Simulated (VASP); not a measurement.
# NiO (Fmm2) in VASP: further runs

The runs below take NiO through single point, with PBE.

Program: VASP 6.6.1. These are calculated values, not measurements. Logs are shortened: lines on timing, memory, paths and dates and some standing lists are left out, and cuts for length are marked.

**1. The cell of the first run**

It takes space group Fmm2 (No. 42, orthorhombic). Conventional cell: a = 3.530 Å, b = 6.786 Å, c = 4.490 Å, α = 90.00°, β = 90.00°, γ = 90.00°. Within 2.4 Å of Ni (site symmetry mm2) lie 3 O at 1.81 to 1.85 Å. O (site symmetry mm2) has 3 Ni at 1.81 to 1.85 Å within 2.4 Å.

**2. Single point, PBE**

Input file INCAR:

```
SYSTEM = NiO
PREC = Accurate
ENCUT = 520
EDIFF = 1E-7
ISMEAR = 0
SIGMA = 0.2
LREAL = .False.
LASPH = .True.
NELM = 80
ALGO = Normal
ISIF = 2
LWAVE = .False.
LCHARG = .True.
GGA = PE
LELF = .True.
LVHAR = .True.
NBANDS = 24
```

Input file KPOINTS:

```
Automatic mesh
0
Gamma
  8 6 4
  0 0 0
```

Input file POSCAR:

```
NiO
1.0
   -1.7651599711      0.0000000000     -2.2450606805
    1.7651599711      3.3931508422      0.0000000000
    3.5303199422     -3.3931508422     -2.2450606805
Ni O
2 2
Direct
    0.8695855654      0.6231951885      0.6231951885
    0.3695855654      0.1231951885      0.1231951885
    0.4867034246      0.8289011415      0.8289011415
    0.9867034246      0.3289011415      0.3289011415
```

Potentials or basis: VASP PAW PBE potentials, release 64 (Ni, O).

Run with:

```sh
$ cat potpaw_PBE.64/Ni/POTCAR potpaw_PBE.64/O/POTCAR > POTCAR
$ mpirun -np 1 vasp_std > vasp.out
```

OUTCAR:

```text
SYSTEM = NiO
   PREC = Accurate
   ENCUT = 520
   EDIFF = 1E-7
   ISMEAR = 0
   LREAL = .False.
   LASPH = .True.
   NELM = 80
   ISIF = 2
   GGA = PE

 ion  position               nearest neighbor table
   1  0.870  0.623  0.623-   3 1.81   4 1.81   3 1.85   2 2.86   2 2.86
   2  0.370  0.123  0.123-   4 1.81   3 1.81   4 1.85   1 2.86   1 2.86
   3  0.487  0.829  0.829-   1 1.81   2 1.81   1 1.85
   4  0.987  0.329  0.329-   2 1.81   1 1.81   2 1.85

  LATTYP: Found a triclinic cell.
 ALAT       =    11.0056671808
 B/A-ratio  =     0.6689955657
 C/A-ratio  =     1.1642687268
 COS(alpha) =     0.0128935745
 COS(beta)  =     0.5542513485
 COS(gamma) =     0.8378127491

  Lattice vectors:

 A1 = (  -3.5303199422,  10.1794525266,  -2.2450606805)
 A2 = (   1.7651599711,   6.7863016844,  -2.2450606805)
 A3 = ( -12.3561197977,   3.3931508422,   0.0000000000)

Analysis of symmetry for initial positions (statically):
=====================================================================
 Subroutine PRICEL returns following result:

  LATTYP: Found a face centered orthorhombic cell.
 ALAT       =     3.5303199422
 B/A-ratio  =     1.2718737776
 C/A-ratio  =     1.9222908392

  Lattice vectors:

 A1 = (  -0.0000000000,   3.3931508422,  -2.2450606805)
 A2 = (   1.7651599711,   3.3931508422,   0.0000000000)
 A3 = (   1.7651599711,   0.0000000000,  -2.2450606805)

   2 primitive cells build up your supercell.

 Routine SETGRP: Setting up the symmetry group for a
 triclinic supercell.

 Subroutine GETGRP returns: Found  1 space group operations
 (whereof  1 operations were pure point group operations)
 out of a pool of  2 trial point group operations.

The static configuration has the point symmetry C_1 .

Analysis of symmetry for dynamics (positions and initial velocities):
=====================================================================
 Subroutine PRICEL returns following result:

  LATTYP: Found a face centered orthorhombic cell.
 ALAT       =     3.5303199422
 B/A-ratio  =     1.2718737776
 C/A-ratio  =     1.9222908392

  Lattice vectors:

 A1 = (  -0.0000000000,   3.3931508422,  -2.2450606805)
 A2 = (   1.7651599711,   3.3931508422,   0.0000000000)
 A3 = (   1.7651599711,   0.0000000000,  -2.2450606805)

   2 primitive cells build up your supercell.

 Routine SETGRP: Setting up the symmetry group for a
 triclinic supercell.

 Subroutine GETGRP returns: Found  1 space group operations
 (whereof  1 operations were pure point group operations)
 out of a pool of  2 trial point group operations.

The dynamic configuration has the point symmetry C_1 .

 Subroutine INISYM returns: Found  1 space group operations
 (whereof  1 operations are pure point group operations),
 and found     2 'primitive' translations

----------------------------------------------------------------------------------------

                                     Primitive cell

  volume of cell :      26.8934

  direct lattice vectors                    reciprocal lattice vectors
    -0.000000000  3.393150842 -2.245060680    -0.283260446  0.147355665 -0.222711130
     1.765159971  3.393150842  0.000000000     0.283260446  0.147355665  0.222711130
     1.765159971  0.000000000 -2.245060680     0.283260446 -0.147355665 -0.222711130

  length of vectors
     4.068632460  3.824821873  2.855886409     0.389294772  0.389294772  0.389294772

  position of ions in fractional coordinates (direct lattice)
     0.246390377  0.753609623  0.246390377
     0.657802283  0.342197717  0.657802283

  ion indices of the primitive-cell ions
   primitive index   ion index
                 1           1
                 2           4

----------------------------------------------------------------------------------------

 KPOINTS: Automatic mesh

Automatic generation of k-mesh.
 Grid dimensions read from file:
 generate k-points for:    8    6    4

 Generating k-lattice:

  Cartesian coordinates                     Fractional coordinates (reciprocal lattice)
    -0.017703778  0.009209729 -0.041758337     0.125000000 -0.000000000 -0.000000000
     0.023605037  0.036838916 -0.018559261     0.000000000  0.166666667  0.000000000
     0.035407556 -0.018419458 -0.027838891    -0.000000000  0.000000000  0.250000000

  Length of vectors
     0.046281763  0.047526305  0.048661846

  Shift w.r.t. Gamma in fractional coordinates (k-lattice)
     0.000000000  0.000000000  0.000000000

 Subroutine IBZKPT returns following result:
 ===========================================

 Found    100 irreducible k-points:

 Following reciprocal coordinates:
            Coordinates               Weight
  0.000000  0.000000  0.000000      1.000000
  0.125000  0.000000 -0.000000      2.000000
  0.250000  0.000000 -0.000000      2.000000
  0.375000  0.000000  0.000000      2.000000
  0.500000  0.000000 -0.000000      1.000000
  0.000000  0.166667  0.000000      2.000000
[... 16 lines left out ...]
  0.125000  0.500000  0.000000      2.000000
  0.250000  0.500000  0.000000      2.000000
 [... further k-points ...]
   k-points           NKPTS =    100   k-points in BZ     NKDIM =    100   number of bands    NBANDS=     24
   number of dos      NEDOS =    301   number of ions     NIONS =      4
   total plane-waves  NPLWV =  26880
   dimension x,y,z NGX =    24 NGY =   28 NGZ =   40
   dimension x,y,z NGXF=    48 NGYF=   56 NGZF=   80
   ions per type =               2   2
   NGX,Y,Z   is equivalent  to a cutoff of  13.97, 12.17, 12.34 a.u.
   NGXF,Y,Z  is equivalent  to a cutoff of  27.94, 24.34, 24.69 a.u.
 SYSTEM =  NiO
   PREC   = accura    normal or accurate (medium, high low for compatibility)
   ISTART =      0    job   : 0-new  1-cont  2-samecut
   ICHARG =      2    charge: 1-file 2-atom 10-const
   ISPIN  =      1    spin polarized calculation?
   LNONCOLLINEAR =      F non collinear calculations
   LSORBIT =      F    spin-orbit coupling
   LASPH  =      T    aspherical Exc in radial PAW
   ENCUT  =  520.0 eV  38.22 Ry    6.18 a.u.   5.31  7.11 10.02*2*pi/ulx,y,z
   NELM   =     80;   NELMIN=  2; NELMDL= -5     # of ELM steps
   EDIFF  = 0.1E-06   stopping-criterion for ELM
   LREAL  =      F    real-space projection
   EDIFFG = 0.1E-05   stopping-criterion for IOM
   NSW    =      0    number of steps for IOM
   IBRION =     -1    ionic relax: 0-MD 1-quasi-New 2-CG
   NFREE  =      0    steps in history (QN), initial steepest desc. (CG)
   ISIF   =      2    stress and relaxation
   ISYM   =      2    0-nonsym 1-usesym 2-fastsym
   POTIM  = 0.5000    time-step for ionic-motion
   TEBEG  =    0.0;   TEEND  =   0.0 temperature during run
   PSTRESS=    0.0 pullay stress
   NELECT =      32.0000    total number of electrons
   NUPDOWN=      -1.0000    fix difference up-down
   EMIN   =  10.00;   EMAX   =-10.00  energy-range for DOS
   EFERMI =   0.00;   METHOD = LEGACY
   ISMEAR =     0;   SIGMA  =   0.20  broadening in eV -4-tet -1-fermi 0-gaus
   EFERMI_NEDOS =   21; number of points for ismear=-14 and -15
   IALGO  =     38    algorithm
   IMIX   =      4    mixing-type and parameters
     AMIX     =   0.40;   BMIX     =  1.00
     AMIX_MAG =   1.60;   BMIX_MAG =  1.00
  volume/ion in A,a.u.               =      13.45        90.74
  Fermi-wavevector in a.u.,A,eV,Ry     =   1.376892  2.601948 25.794336  1.895830
  Thomas-Fermi vector in A             =   2.502095
   LORBIT       =      0    0 simple, 1 ext, 2 COOP (PROOUT), +10 PAW based schemes
   GGA     = PE    functional components
   LHFCALC =     F    Hartree Fock is set to
   AEXX    =    0.0000 exact exchange contribution
   IVDW    =     0    specifies the selected vdW correction
   LEPSILON=     F    determine dielectric tensor
   LRPA    =     F    only Hartree local field effects (RPA)
 non-spin polarized calculation
 Gauss-broadening in eV      SIGMA  =   0.20
  energy-cutoff  :      520.00
  volume of cell :       53.79
 maximum number of plane-waves:      1465
 NGX is ok and might be reduce to    24

 number of electron      32.0000008 magnetization

 Free energy of the ion-electron system (eV)
  ---------------------------------------------------
  ext. energy  EPLUGINS =         0.00000000
  ---------------------------------------------------
  free energy    TOTEN  =       -22.47619733 eV

  energy without entropy =      -22.38280729  energy(sigma->0) =      -22.42950231

 E-fermi :   3.5688     XC(G=0): -10.0510

 val. band max:        3.5579250672   @ k =  -0.2500   0.3333   0.0000
 cond. band min:       3.5703624524   @ k =   0.5000   0.3333   0.5000
 fundamental gap:      0.0124373852
 Fermi energy:         3.5687844490

 k-point     1 :       0.0000    0.0000    0.0000
  band No.  band energies     occupation
      1     -16.2470      2.00000
      2     -15.4062      2.00000
      3      -4.0235      2.00000
      4      -2.1076      2.00000
      5      -2.0853      2.00000
      6      -1.5473      2.00000
[... 16 lines left out ...]
     23      15.3741      0.00000
     24      16.1526      0.00000

 k-point     2 :       0.1250    0.0000   -0.0000
  band No.  band energies     occupation
      1     -16.1502      2.00000
      2     -15.3883      2.00000
      3      -3.8439      2.00000
      4      -2.2950      2.00000
      5      -2.1068      2.00000
      6      -1.6727      2.00000
[... 16 lines left out ...]
     23      14.8416      0.00000
     24      16.5627      0.00000

 k-point     3 :       0.2500    0.0000   -0.0000
  band No.  band energies     occupation
      1     -15.9025      2.00000
      2     -15.3489      2.00000
      3      -3.4353      2.00000
      4      -2.8501      2.00000
      5      -2.1489      2.00000
      6      -1.7952      2.00000
[... 16 lines left out ...]
     23      14.0144      0.00000
     24      16.5349      0.00000
[... 514 lines left out ...]
 k-point    23 :       0.1250    0.5000    0.0000
  band No.  band energies     occupation
      1     -15.7741      2.00000
      2     -15.7007      2.00000
      3      -3.3143      2.00000
      4      -3.1776      2.00000
      5      -1.8015      2.00000
      6      -1.3973      2.00000
[... 16 lines left out ...]
     23      14.6257      0.00000
     24      15.6534      0.00000

 k-point    24 :       0.2500    0.5000    0.0000
  band No.  band energies     occupation
      1     -15.6434      2.00000
      2     -15.5523      2.00000
      3      -3.5228      2.00000
      4      -2.9751      2.00000
      5      -2.0209      2.00000
      6      -1.3661      2.00000
[... 16 lines left out ...]
     23      14.9084      0.00000
     24      15.0446      0.00000

 [... further k-points ...]
[... 5 lines left out ...]
  --------------------------------------------------------------------------------------
  -------------------------------------------------------------------------------------
  Total        0.4031838     -0.0603034      0.1665467      0.0002825      0.0000554      0.0250187
  in kB       12.0098696     -1.7962921      4.9610243      0.0084147      0.0016502      0.7452458
  external PRESSURE =       5.0582006 kB  Pullay stress =       0.0000000 kB

 VOLUME and BASIS-vectors are now :
 -----------------------------------------------------------------------------
  energy-cutoff  :      520.00
  volume of cell :       53.79
      direct lattice vectors                 reciprocal lattice vectors
    -1.765159971  0.000000000 -2.245060680    -0.141630223  0.073677833 -0.334066694
     1.765159971  3.393150842  0.000000000     0.141630223  0.221033498 -0.111355565
     3.530319942 -3.393150842 -2.245060680     0.141630223 -0.073677833 -0.111355565

 POSITION                                       TOTAL-FORCE (eV/Angst)
 -----------------------------------------------------------------------------------
      1.76516      0.00000     -3.35138        -0.007690     -0.000451      0.023622
      0.00000      0.00000     -1.10632        -0.007690     -0.000451      0.023622
      3.53032      0.00000     -2.95361         0.007690      0.000451     -0.023622
     -0.00000      0.00000     -2.95361         0.007690      0.000451     -0.023622
 -----------------------------------------------------------------------------------
    total drift:                               -0.000784     -0.000717     -0.000861

  FREE ENERGIE OF THE ION-ELECTRON SYSTEM (eV)
  ---------------------------------------------------
  free  energy   TOTEN  =       -22.4761973298 eV

  energy  without entropy=      -22.3828072939  energy(sigma->0) =      -22.42950231
```

Wall time 94 s (1 thread of Intel Xeon Platinum 8259CL at 2.50GHz (Skylake/Cascade Lake), shared host); peak memory 0.24 GiB.

What came out:

* Free energy: -22.4762 eV
* Pressure: 0.5 GPa
* Largest force: 0.025 eV/Å
* Band gap on the k mesh: zero (bands 16 and 17 overlap by 0.44 eV)

Forces in eV/Å, atoms in the order of the input:
```
Ni  -0.008  0.000  0.024
Ni  -0.008  0.000  0.024
O    0.008  0.000 -0.024
O    0.008  0.000 -0.024
```

Stress tensor (GPa, compression positive):
```
 1.20  0.00  0.07
 0.00 -0.18  0.00
 0.07  0.00  0.50
```

Caveat: the run has no spin polarisation; semilocal functionals often make such compounds metallic where correlation or magnetic order opens a gap, which also shifts bond lengths.

**3. Single point, PBE, collinear spin, ferromagnetic start**

This run uses another cell than the first one: it holds 2 atoms, not 4.

Input file INCAR:

```
PREC     = Accurate       # precision mode
ENCUT    = 520            # plane-wave cutoff, eV
EDIFF    = 1E-7           # SCF threshold, eV
ISMEAR   = 0              # smearing method
SIGMA    = 0.1            # smearing width, eV
LREAL    = F              # projectors in reciprocal space
LASPH    = T              # aspherical terms in the spheres
NELM     = 150            # most SCF steps
ALGO     = Normal         # electronic algorithm
ISIF     = 2              # what is computed and relaxed
LWAVE    = F              # write WAVECAR
LCHARG   = T              # write CHGCAR
ISPIN    = 2              # spin polarisation
MAGMOM   = 2 0            # initial moments
LORBIT   = 11             # projections on sites
LMAXMIX  = 4              # l up to which the mixer works
GGA      = PE             # functional
LELF     = T              # ELF
LVHAR    = T            
NBANDS   = 19             # bands
```

Input file KPOINTS:

```
regular mesh
0
Gamma
  8 8 8
```

Input file POSCAR:

```
NiO
1.0
    0.0000000000      2.6981140000      2.3561313600
    1.5513809200      0.0000000000      2.3561313600
    1.5513809200      2.6981140000      0.0000000000
Ni O
1 1
Direct
    0.7731833400      0.7731833400      0.2268166600
    0.3226240000      0.3226240000      0.6773760000
```

Potentials or basis: VASP PAW PBE potentials, release 64 (Ni, O).

Run with:

```sh
$ cat potpaw_PBE.64/Ni/POTCAR potpaw_PBE.64/O/POTCAR > POTCAR
$ mpirun -np 1 vasp_std > vasp.out
```

Wall time 77 s (1 thread of Intel Xeon Platinum 8259CL at 2.50GHz (Skylake/Cascade Lake), shared host); peak memory 0.19 GiB.

Results (log left out):

| Item | Value |
| --- | --- |
| Free energy | -9.7653 eV |
| Pressure | 69.8 GPa |
| Largest force | 1.494 eV/Å |
| Band gap on the k mesh | zero (filled and empty bands overlap) |
| Net moment | 0.00 μB per cell |
| Valence electrons inside the program's atomic spheres | Ni 10.05; O 5.13 |

Forces on the atoms (eV/Å):
```
Ni   0.000  0.000 -1.494
O    0.000  0.000  1.494
```

Stress tensor (GPa, compression positive):
```
172.95   0.00   0.00
  0.00  15.18   0.00
  0.00   0.00  21.20
```

Levels at points of the mesh, in eV from the Fermi level:
Spin up:
| k point | band 5 | band 6 | band 7 | band 8 | band 9 | band 10 | band 11 | band 12 |
| --- | --- | --- | --- | --- | --- | --- | --- | --- |
| (0.00, 0.00, 0.00) | -3.24 | -2.67 | -1.69 | -1.28 | -1.25 | 4.23 | 16.40 | 16.85 |
| (0.50, 0.00, 0.00) | -1.60 | -1.36 | -0.58 | 0.45 | 0.98 | 5.07 | 10.17 | 10.80 |
| (0.50, 0.50, 0.00) | -3.03 | -2.30 | -1.46 | -1.41 | -0.67 | 7.52 | 8.74 | 15.29 |
| (0.50, 0.00, 0.50) | -2.14 | -1.91 | -1.29 | -1.28 | -0.70 | 6.49 | 8.28 | 16.52 |
| (0.00, 0.50, 0.50) | -2.58 | -2.31 | -1.54 | -1.05 | -0.47 | 8.19 | 9.71 | 11.75 |
Spin down:
```
           k point  band 4  band 5  band 6  band 7  band 8  band 9  band 10  band 11  band 12  band 13
(0.00, 0.00, 0.00)   -4.35   -3.24   -2.67   -1.69   -1.28   -1.25     4.23    16.40    16.85    19.22
(0.50, 0.00, 0.00)   -7.02   -1.60   -1.36   -0.58    0.45    0.98     5.07    10.17    10.80    18.71
(0.50, 0.50, 0.00)   -4.20   -3.03   -2.30   -1.46   -1.41   -0.67     7.52     8.74    15.29    15.83
(0.50, 0.00, 0.50)   -5.54   -2.14   -1.91   -1.29   -1.28   -0.70     6.49     8.28    16.52    17.57
(0.00, 0.50, 0.50)   -5.91   -2.58   -2.31   -1.54   -1.05   -0.47     8.19     9.71    11.75    13.64
```

Caveat: the cell stands under pressure; semilocal functionals often make such compounds metallic where correlation or magnetic order opens a gap, which also shifts bond lengths; forces of over 1 eV/Å act on the atoms, so gaps and moduli don't describe the material at rest.

**4. Single point, PBE, collinear spin, ferromagnetic start**

This run uses another cell than the first one: it holds 2 atoms, not 4.

Input file INCAR:

```
PREC     = Accurate       # precision mode
ENCUT    = 520            # plane-wave cutoff, eV
EDIFF    = 1E-6           # SCF threshold, eV
ISMEAR   = 0              # smearing method
SIGMA    = 0.1            # smearing width, eV
LREAL    = False          # projectors in reciprocal space
LASPH    = True           # aspherical terms in the spheres
NELM     = 150            # most SCF steps
ALGO     = Normal         # electronic algorithm
ISIF     = 2              # what is computed and relaxed
LWAVE    = False          # write WAVECAR
LCHARG   = True           # write CHGCAR
ISPIN    = 2              # spin polarisation
MAGMOM   = 2 0            # initial moments
LORBIT   = 11             # projections on sites
LMAXMIX  = 4              # l up to which the mixer works
GGA      = PE             # functional
LELF     = True           # ELF
LVHAR    = True         
NBANDS   = 19             # bands
```

KPOINTS is that of step 3.

Input file POSCAR:

```
NiO
1.0
    0.0000000000      3.3238413156      2.2570261674
    1.7618239388      0.0000000000      2.2570261674
    1.7618239388      3.3238413156      0.0000000000
Ni O
1 1
Direct
    0.7526826363      0.7526826363      0.2473173637
    0.3431247037      0.3431247037      0.6568752963
```

Run with:

```sh
$ cat potpaw_PBE.64/Ni/POTCAR potpaw_PBE.64/O/POTCAR > POTCAR
$ mpirun -np 1 vasp_std > vasp.out
```

It took 1.7 min on 1 thread of Intel Xeon Platinum 8259CL at 2.50GHz (Skylake/Cascade Lake), shared host; peak memory 0.21 GiB.

Results (log left out):

```yaml
Free_energy: -11.2354 eV
Pressure: 1.6 GPa
Largest_force: 0.139 eV/Å
Net_moment: 0.77 μB per cell
Site_moments: Ni +0.60; O +0.15 μB
Valence_electrons_inside_the_program's_atomic_spheres: Ni 9.28; O 4.98
```

Forces on the atoms (eV/Å):
```
Ni   0.000  0.000  0.139
O    0.000  0.000 -0.139
```

Stress tensor (GPa, compression positive):
```
4.11 0.00 0.00
0.00 0.03 0.00
0.00 0.00 0.69
```

Levels at points of the mesh, in eV from the Fermi level:
Spin up:
```
           k point  band 4  band 5  band 6  band 7  band 8  band 9  band 10  band 11  band 12  band 13
(0.00, 0.00, 0.00)   -3.82   -2.13   -1.89   -1.28   -0.66    0.08     2.07    12.04    12.84    16.46
(0.50, 0.00, 0.00)   -5.00   -1.58   -1.47   -0.88   -0.25    0.37     5.37     8.15    10.45    14.88
(0.50, 0.50, 0.00)   -3.73   -2.28   -1.49   -1.31   -1.20   -1.05     6.15     9.39    12.04    13.27
(0.50, 0.00, 0.50)   -5.33   -1.78   -1.28   -1.04   -0.72    0.12     5.03     5.04    14.73    17.85
(0.00, 0.50, 0.50)   -4.21   -2.06   -1.45   -1.33   -1.26   -0.88     7.12     8.09    10.71    12.89
```
Spin down:
```csv
k point,band 4,band 5,band 6,band 7,band 8,band 9,band 10,band 11,band 12,band 13
"(0.00, 0.00, 0.00)",-3.35,-1.87,-0.92,-0.70,-0.38,0.67,2.35,12.22,13.00,16.56
"(0.50, 0.00, 0.00)",-4.49,-1.19,-0.81,-0.51,0.58,1.00,5.43,8.32,10.60,15.06
"(0.50, 0.50, 0.00)",-3.23,-1.37,-0.94,-0.93,-0.53,-0.49,6.33,9.47,12.11,13.39
"(0.50, 0.00, 0.50)",-4.95,-0.79,-0.70,-0.65,-0.44,0.75,5.26,5.30,14.80,17.97
"(0.00, 0.50, 0.50)",-3.74,-1.10,-0.96,-0.74,-0.67,-0.40,7.32,8.16,10.83,12.91
```

Caveat: a cell with one magnetic atom can't hold antiferromagnetic order, which such compounds often take; semilocal functionals often make such compounds metallic where correlation or magnetic order opens a gap, which also shifts bond lengths.
